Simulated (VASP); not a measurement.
Crystal: CaSe.

```xyz
2
Lattice="0.0000 3.1215 3.2796 3.1215 0.0000 3.2796 3.1215 3.1215 0.0000" Properties=species:S:1:pos:R:3 pbc="T T T"
Ca    0.0000    0.0000    0.0000
Se    1.5607    1.5607    1.6398
```

This cell differs from its parent crystal: biaxial xy strain -4.8%.

Base run:

```yaml
Program: VASP 6.6.1
Functional: r2SCAN
Potentials_or_basis: VASP PAW PBE potentials, release 64 (Ca_sv, Se)
Cutoff: 550 eV
k_mesh: 6 × 6 × 6
Occupations: gaussian, width 0.01 eV
Spin: no spin polarisation
```

Its results: band gap on the k mesh 3.76 eV (least direct gap 3.77 eV); pressure 4.4 GPa.

Problem. The run is repeated on the same cell with these changes: functional from r2SCAN to HSE06; cutoff from 550 eV to 400 eV; k mesh from 6 × 6 × 6 to 4 × 4 × 4. What comes out?

Solution. Band gap on the k mesh 4.34 eV (least direct gap 4.40 eV); pressure 4.5 GPa.

Several settings changed at once.

Caveats: some runs use coarse meshes; the structure was generated, so it needn't be the stable form of CaSe; the PAW data sets were made with another functional, which shifts forces and pressure a little; the cell stands under pressure (at least some runs).

A k mesh can miss the band edges.

Wall-clock times with 2 atoms in the input: r2SCAN single point, 2.1 min; HSE06 single point, 8.3 min. They ran on one MPI rank of Intel Xeon Platinum 8259CL (Skylake/Cascade Lake). Launch command: `mpirun -np 1 vasp_std > vasp.out`. This isn't a like-for-like benchmark. The hosts were shared with other jobs.
